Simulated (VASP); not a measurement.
Runs of VASP 6.6.1 on SnTe. The structure is that of space group Fm-3m (No. 225), or close to it. The cells are those of the table. 

```csv
task,level,cell,k mesh,cutoff (eV),smearing,pressure (GPa)
single point,r2SCAN,"a = 4.365 Å, angles 60.0°, 2 atoms",7 × 7 × 7,550,fermi-dirac 0.05 eV,5.1
single point,r2SCAN,"a = 4.543 Å, angles 60.0°, 2 atoms",7 × 7 × 7,550,fermi-dirac 0.05 eV,-1.1
single point,PBE,"a = 4.456 Å, angles 60.0°, 2 atoms",8 × 8 × 8,500,fermi-dirac 0.02 eV,(a)
relaxation of cell and atoms,revPBE+D4,"relaxed from a = 4.456 Å, angles 60.0°, 2 atoms",7 × 7 × 7,500,fermi-dirac 0.05 eV,0.1
single point,revPBE+D4,"a = 4.447 Å, angles 60.0°, 2 atoms",7 × 7 × 7,500,fermi-dirac 0.05 eV,(b)
single point,r2SCAN,"a = 4.396 Å, angles 60.0°, 2 atoms",7 × 7 × 7,550,fermi-dirac 0.05 eV,3.8
```

Alike in all rows: potentials or basis VASP PAW PBE potentials, release 64 (Te, Sn_d); no spin polarisation.

Problem. Estimate the missing entries.

Solution. (a) 2.2; (b) 0.0.

Caveats: the PAW data sets were made with another functional, which shifts forces and pressure a little (at least some runs); the cell stands under pressure (at least some runs).

Wall-clock times with 2 atoms in the input: revPBE+D4 single point, 11 s; PBE single point, 16 s; revPBE+D4 cell relaxation, 18 s; r2SCAN single point (3 runs), 73 s to 2.3 min each. They ran on one MPI rank of various AMD EPYC and Intel Xeon processors. This isn't a like-for-like benchmark. The hosts were shared, so the times are rough.
